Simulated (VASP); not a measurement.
# AgO2 (Fm-3m) in VASP: notebook

The runs below take AgO2 through single point, relaxation of cell and atoms, with PBE.

All numbers are computed with VASP 6.6.1; they aren't measurements. Logs are shortened: lines on timing, memory, paths and dates and some standing lists are left out, and cuts for length are marked.

## Step 1: The cell of the first run

Symmetry: Fm-3m, No. 225, cubic system. Conventional cell: a = 5.165 Å, b = 5.165 Å, c = 5.165 Å, α = 90.00°, β = 90.00°, γ = 90.00°. Within 3.0 Å of Ag (site symmetry m-3m) lie 8 O at 2.24 Å. Within 3.0 Å of O (site symmetry -43m) lie 4 Ag at 2.24 Å and 6 O at 2.58 Å.

The cell was generated, and may not be a known phase.

## Step 2: Single point, PBE

INCAR

```
PREC = Accurate
ENCUT = 600
EDIFF = 1E-6
ISMEAR = 0
SIGMA = 0.2
LREAL = F
LASPH = T
NELM = 120
ALGO = Normal
ISIF = 2
LWAVE = F
LCHARG = T
GGA = PE
LELF = T
LVHAR = T
NBANDS = 18
GGA_COMPAT = F
```

KPOINTS

```
regular mesh
0
Gamma
  6 6 6
```

POSCAR

```
AgO2
1.0
    0.0000000000      2.5825706688      2.5825706688
    2.5825706688      0.0000000000      2.5825706688
    2.5825706688      2.5825706688      0.0000000000
Ag O
1 2
Direct
    0.5000000000      0.5000000000      0.5000000000
    0.7500000000      0.7500000000      0.7500000000
    0.2500000000      0.2500000000      0.2500000000
```

Potentials or basis: VASP PAW PBE potentials, release 64 (Ag, O).

Launch:

```console
$ cat potpaw_PBE.64/Ag/POTCAR potpaw_PBE.64/O/POTCAR > POTCAR
$ mpirun -np 1 vasp_std > vasp.out
```

OUTCAR:

```text
PREC = Accurate
   ENCUT = 600
   EDIFF = 1E-6
   ISMEAR = 0
   LREAL = F
   LASPH = T
   NELM = 120
   ISIF = 2
   GGA = PE

 ion  position               nearest neighbor table
   1  0.500  0.500  0.500-   3 2.24   3 2.24   3 2.24   2 2.24   3 2.24   2 2.24   2 2.24   2 2.24

   2  0.750  0.750  0.750-   1 2.24   1 2.24   1 2.24   1 2.24
   3  0.250  0.250  0.250-   1 2.24   1 2.24   1 2.24   1 2.24

  LATTYP: Found a face centered cubic cell.
 ALAT       =     5.1651413376

  Lattice vectors:

 A1 = (   0.0000000000,   2.5825706688,   2.5825706688)
 A2 = (   2.5825706688,   0.0000000000,   2.5825706688)
 A3 = (   2.5825706688,   2.5825706688,   0.0000000000)

Analysis of symmetry for initial positions (statically):
=====================================================================
 Subroutine PRICEL returns:
 Original cell was already a primitive cell.

 Routine SETGRP: Setting up the symmetry group for a
 face centered cubic supercell.

 Subroutine GETGRP returns: Found 48 space group operations
 (whereof 48 operations were pure point group operations)
 out of a pool of 48 trial point group operations.

The static configuration has the point symmetry O_h .

Analysis of symmetry for dynamics (positions and initial velocities):
=====================================================================
 Subroutine PRICEL returns:
 Original cell was already a primitive cell.

 Routine SETGRP: Setting up the symmetry group for a
 face centered cubic supercell.

 Subroutine GETGRP returns: Found 48 space group operations
 (whereof 48 operations were pure point group operations)
 out of a pool of 48 trial point group operations.

The dynamic configuration has the point symmetry O_h .

 Subroutine INISYM returns: Found 48 space group operations
 (whereof 48 operations are pure point group operations),
 and found     1 'primitive' translations

----------------------------------------------------------------------------------------

                                     Primitive cell

  volume of cell :      34.4498

  direct lattice vectors                    reciprocal lattice vectors
     0.000000000  2.582570669  2.582570669    -0.193605544  0.193605544  0.193605544
     2.582570669  0.000000000  2.582570669     0.193605544 -0.193605544  0.193605544
     2.582570669  2.582570669  0.000000000     0.193605544  0.193605544 -0.193605544

[... 74 lines left out ...]
   ENCUT  =  600.0 eV  44.10 Ry    6.64 a.u.   7.29  7.29  7.29*2*pi/ulx,y,z
   NELM   =    120;   NELMIN=  2; NELMDL= -5     # of ELM steps
   EDIFF  = 0.1E-05   stopping-criterion for ELM
   LREAL  =      F    real-space projection
   EDIFFG = 0.1E-04   stopping-criterion for IOM
   NSW    =      0    number of steps for IOM
   IBRION =     -1    ionic relax: 0-MD 1-quasi-New 2-CG
   NFREE  =      0    steps in history (QN), initial steepest desc. (CG)
   ISIF   =      2    stress and relaxation
   ISYM   =      2    0-nonsym 1-usesym 2-fastsym
   POTIM  = 0.5000    time-step for ionic-motion
   TEBEG  =    0.0;   TEEND  =   0.0 temperature during run
   PSTRESS=    0.0 pullay stress
   NELECT =      23.0000    total number of electrons
   NUPDOWN=      -1.0000    fix difference up-down
   EMIN   =  10.00;   EMAX   =-10.00  energy-range for DOS
   EFERMI =   0.00;   METHOD = LEGACY
   ISMEAR =     0;   SIGMA  =   0.20  broadening in eV -4-tet -1-fermi 0-gaus
   EFERMI_NEDOS =   21; number of points for ismear=-14 and -15
   IALGO  =     38    algorithm
   IMIX   =      4    mixing-type and parameters
     AMIX     =   0.40;   BMIX     =  1.00
     AMIX_MAG =   1.60;   BMIX_MAG =  1.00
  volume/ion in A,a.u.               =      11.48        77.49
  Fermi-wavevector in a.u.,A,eV,Ry     =   1.430832  2.703880 27.854928  2.047279
  Thomas-Fermi vector in A             =   2.550634
   LORBIT       =      0    0 simple, 1 ext, 2 COOP (PROOUT), +10 PAW based schemes
   GGA     = PE    functional components
   LHFCALC =     F    Hartree Fock is set to
   AEXX    =    0.0000 exact exchange contribution
   IVDW    =     0    specifies the selected vdW correction
   LEPSILON=     F    determine dielectric tensor
   LRPA    =     F    only Hartree local field effects (RPA)
 non-spin polarized calculation
 Gauss-broadening in eV      SIGMA  =   0.20
  energy-cutoff  :      600.00
  volume of cell :       34.45
 maximum number of plane-waves:      1167
 NGX is ok and might be reduce to    30

 number of electron      22.9999996 magnetization

 Free energy of the ion-electron system (eV)
  ---------------------------------------------------
  ext. energy  EPLUGINS =         0.00000000
  ---------------------------------------------------
  free energy    TOTEN  =       -11.11395971 eV

  energy without entropy =      -11.02225011  energy(sigma->0) =      -11.06810491

 E-fermi :   4.5189     XC(G=0): -11.4566

 val. band max:        4.4718563541   @ k =  -0.1667   0.1667   0.0000
 cond. band min:       4.5628693926   @ k =  -0.3333   0.1667   0.0000
 fundamental gap:      0.0910130385
 Fermi energy:         4.5189429024

 k-point     1 :       0.0000    0.0000    0.0000
  band No.  band energies     occupation
      1     -14.2921      2.00000
      2     -11.6506      2.00000
      3      -2.0793      2.00000
      4      -2.0793      2.00000
      5      -2.0793      2.00000
      6       0.4507      2.00000
[... 313 lines left out ...]
      5      -0.2210      2.00000
      6      -0.1763      2.00000
[... 10 lines left out ...]
     17      18.6530      0.00000
     18      21.0484      0.00000

------------------------ aborting loop because EDIFF is reached ----------------------------------------

  FORCE on cell =-STRESS in cart. coord.  units (eV):
  Direction    XX          YY          ZZ          XY          YZ          ZX
  --------------------------------------------------------------------------------------
  -------------------------------------------------------------------------------------
  Total       -0.0835012     -0.0835012     -0.0835012      0.0000000      0.0000000      0.0000000
  in kB       -3.8834420     -3.8834420     -3.8834420      0.0000000      0.0000000      0.0000000
  external PRESSURE =      -3.8834420 kB  Pullay stress =       0.0000000 kB

 VOLUME and BASIS-vectors are now :
 -----------------------------------------------------------------------------
  energy-cutoff  :      600.00
  volume of cell :       34.45
      direct lattice vectors                 reciprocal lattice vectors
     0.000000000  2.582570669  2.582570669    -0.193605544  0.193605544  0.193605544
     2.582570669  0.000000000  2.582570669     0.193605544 -0.193605544  0.193605544
     2.582570669  2.582570669  0.000000000     0.193605544  0.193605544 -0.193605544

 POSITION                                       TOTAL-FORCE (eV/Angst)
 -----------------------------------------------------------------------------------
      2.58257      2.58257      2.58257        -0.000000      0.000000     -0.000000
      3.87386      3.87386      3.87386         0.000000      0.000000      0.000000
      1.29129      1.29129      1.29129        -0.000000     -0.000000      0.000000
 -----------------------------------------------------------------------------------
    total drift:                                0.000000     -0.000000      0.000000

  FREE ENERGIE OF THE ION-ELECTRON SYSTEM (eV)
  ---------------------------------------------------
  free  energy   TOTEN  =       -11.1139597101 eV

  energy  without entropy=      -11.0222501055  energy(sigma->0) =      -11.06810491
```

stdout:

```text
POSCAR found type information on POSCAR AgO
 POSCAR found :  2 types and       3 ions
 scaLAPACK will be used
 LDA part: xc-table for (Slater+PW92), standard interpolation
 POSCAR, INCAR and KPOINTS ok, starting setup
 FFT: planning ... GRIDC
 FFT: planning ... GRID_SOFT
 FFT: planning ... GRID
 WAVECAR not read
 entering main loop
```

Run time: 21 s. Hardware: 1 thread of Intel Xeon 8481C, shared host; peak memory 0.17 GiB.

Results:

| Property | Result |
| --- | --- |
| Free energy | -11.1140 eV |
| Pressure | -0.4 GPa |
| Band gap on the k mesh | zero (an odd number of electrons rules out a gap without spin polarisation) |

Caveat: an odd number of electrons without spin polarisation forces a metal; a magnetic or distorted state may lie lower.

## Step 3: Relaxation of cell and atoms, PBE

This run uses another cell than the first one, of 13.38 Å³/atom.

INCAR

```
PREC = Accurate ; ENCUT = 600
EDIFF = 1E-7 ; ISMEAR = 0
SIGMA = 0.2 ; LREAL = False
LASPH = True ; NELM = 120
ALGO = Normal ; ISIF = 3
LWAVE = False ; LCHARG = False
GGA = PE ; IBRION = 2
NSW = 36 ; EDIFFG = -0.08
GGA_COMPAT = False ; NELMIN = 4
```

KPOINTS is that of step 2.

POSCAR

```
AgO2
1.0
    0.0000000000      2.7173845300      2.7173845300
    2.7173845300      0.0000000000      2.7173845300
    2.7173845300      2.7173845300      0.0000000000
Ag O
1 2
Direct
    0.5000000000      0.5000000000      0.5000000000
    0.7500000000      0.7500000000      0.7500000000
    0.2500000000      0.2500000000      0.2500000000
```

Potentials or basis: VASP PAW PBE potentials, release 64 (Ag, O).

Launch:

```console
$ cat potpaw_PBE.64/Ag/POTCAR potpaw_PBE.64/O/POTCAR > POTCAR
$ mpirun -np 1 vasp_std > vasp.out
```

Run time: 27 s. Hardware: 1 thread of Intel Xeon (Emerald Rapids), shared host; peak memory 0.19 GiB.

Results (log left out):

| Property | Result |
| --- | --- |
| Free energy | -11.1272 eV |
| Relaxed volume | 11.44 Å³/atom |
| Relaxed cell | a = 3.648 Å, b = 3.648 Å, c = 3.648 Å, α = 60.00°, β = 60.00°, γ = 60.00° |
| Space group after relaxing (to 0.1 Å) | Fm-3m (No. 225) |
| Energy gained by relaxing | 105.2 meV/atom |
| Ionic steps | 3 |
| Pressure after relaxing | 0.0 GPa |
| Band gap on the k mesh | zero (an odd number of electrons rules out a gap without spin polarisation) |

The path:
| step | energy change (eV) | largest force (eV/Å) | pressure (GPa) | volume (Å³) |
| --- | --- | --- | --- | --- |
| 1 | 0.0000 | 0.0000 | -14.76 | 40.13 |
| 2 | -0.3030 | 0.0000 | 4.36 | 33.39 |
| 3 | -0.3155 | 0.0000 | 0.04 | 34.33 |

Final structure:
```
Ag O
1.0
     0.00000    2.57964    2.57964
     2.57964    0.00000    2.57964
     2.57964    2.57964    0.00000
Ag O
1 2
Cartesian
  2.5796 2.5796 2.5796
  3.8695 3.8695 3.8695
  1.2898 1.2898 1.2898
```

Levels at points of the mesh, in eV from the Fermi level:
```csv
k point,band 7,band 8,band 9,band 10,band 11,band 12,band 13,band 14,band 15
"(0.00, 0.00, 0.00)",-4.08,-1.26,-1.26,-1.26,0.28,0.28,0.28,4.56,11.87
"(0.50, 0.00, 0.00)",-3.96,-3.16,-2.91,-2.63,-2.63,0.27,0.27,8.89,9.40
"(0.50, 0.50, 0.00)",-4.28,-3.84,-3.26,-3.05,-0.53,0.44,0.44,8.99,10.77
```

Caveat: an odd number of electrons without spin polarisation forces a metal; a magnetic or distorted state may lie lower.

## Step 4: Relaxation of cell and atoms, PBE

This run uses another cell than the first one, of 12.62 Å³/atom.

INCAR

```
SYSTEM = AgO2
PREC = Accurate
ENCUT = 600
EDIFF = 1E-7
ISMEAR = 0
SIGMA = 0.2
LREAL = .False.
LASPH = .True.
NELM = 120
ALGO = Normal
ISIF = 3
LWAVE = .False.
LCHARG = .False.
GGA = PE
IBRION = 2
NSW = 36
EDIFFG = -0.08
GGA_COMPAT = .False.
NELMIN = 4
```

KPOINTS

```
regular mesh
0
Gamma
  6 6 6
  0 0 0
```

POSCAR

```
AgO2
1.0
    0.0000000000      2.6652922600      2.6652922600
    2.6652922600      0.0000000000      2.6652922600
    2.6652922600      2.6652922600      0.0000000000
Ag O
1 2
Direct
    0.0000000000      0.0000000000      0.0000000000
    0.7500000000      0.7500000000      0.7500000000
    0.2500000000      0.2500000000      0.2500000000
```

Launch:

```console
$ cat potpaw_PBE.64/Ag/POTCAR potpaw_PBE.64/O/POTCAR > POTCAR
$ mpirun -np 1 vasp_std > vasp.out
```

Wall time 24 s (1 thread of Intel Xeon (Emerald Rapids), shared host); peak memory 0.18 GiB.

It converged, with:

* Free energy: -11.1221 eV
* Relaxed volume: 11.45 Å³/atom
* Relaxed cell: a = 3.648 Å, b = 3.648 Å, c = 3.648 Å, α = 60.00°, β = 60.00°, γ = 60.00°
* Space group after relaxing (to 0.1 Å): Fm-3m (No. 225)
* Energy gained by relaxing: 44.0 meV/atom
* Ionic steps: 3
* Pressure after relaxing: 0.0 GPa
* Band gap on the k mesh: zero (an odd number of electrons rules out a gap without spin polarisation)

Step by step:
| step | energy change (eV) | largest force (eV/Å) | pressure (GPa) | volume (Å³) |
| --- | --- | --- | --- | --- |
| 1 | 0.0000 | 0.0000 | -10.81 | 37.87 |
| 2 | -0.1195 | 0.0000 | 4.34 | 33.39 |
| 3 | -0.1320 | 0.0000 | 0.02 | 34.34 |

Final structure:
```xyz
3
Lattice="0.0000 2.5798 2.5798 2.5798 0.0000 2.5798 2.5798 2.5798 0.0000" Properties=species:S:1:pos:R:3 pbc="T T T"
Ag    0.0000    0.0000    0.0000
O     3.8696    3.8696    3.8696
O     1.2899    1.2899    1.2899
```

Levels at points of the mesh, in eV from the Fermi level:
| k point | band 8 | band 9 | band 10 | band 11 | band 12 | band 13 | band 14 | band 15 |
| --- | --- | --- | --- | --- | --- | --- | --- | --- |
| (0.00, 0.00, 0.00) | -1.26 | -1.26 | -1.26 | 0.28 | 0.28 | 0.28 | 4.56 | 11.87 |
| (0.50, 0.00, 0.00) | -3.16 | -2.91 | -2.63 | -2.63 | 0.27 | 0.27 | 8.89 | 9.40 |
| (0.50, 0.50, 0.00) | -3.84 | -3.26 | -3.05 | -0.53 | 0.44 | 0.44 | 8.99 | 10.77 |

Caveat: an odd number of electrons without spin polarisation forces a metal; a magnetic or distorted state may lie lower.

## Step 5: Summary

```csv
task,cell,gap on the mesh (eV),pressure (GPa),relaxed volume (Å³/atom)
single point,"a = 3.652 Å, angles 60.0°, 3 atoms",none,-0.4,-
relaxation of cell and atoms,"relaxed from a = 3.843 Å, angles 60.0°, 3 atoms",none,0.0,11.44
relaxation of cell and atoms,"relaxed from a = 3.769 Å, angles 60.0°, 3 atoms",none,0.0,11.45
```

Alike in all rows: level PBE; potentials or basis VASP PAW PBE potentials, release 64 (Ag, O); no spin polarisation; k mesh 6 × 6 × 6; cutoff (eV) 600; smearing gaussian 0.2 eV.

Caveats: an odd number of electrons without spin polarisation forces a metal; a magnetic or distorted state may lie lower.

Total energies depend on the potentials used, so only differences within one code and one set of settings carry meaning.

The gap in the log of VASP goes by the Fermi energy; the results here count the filled bands.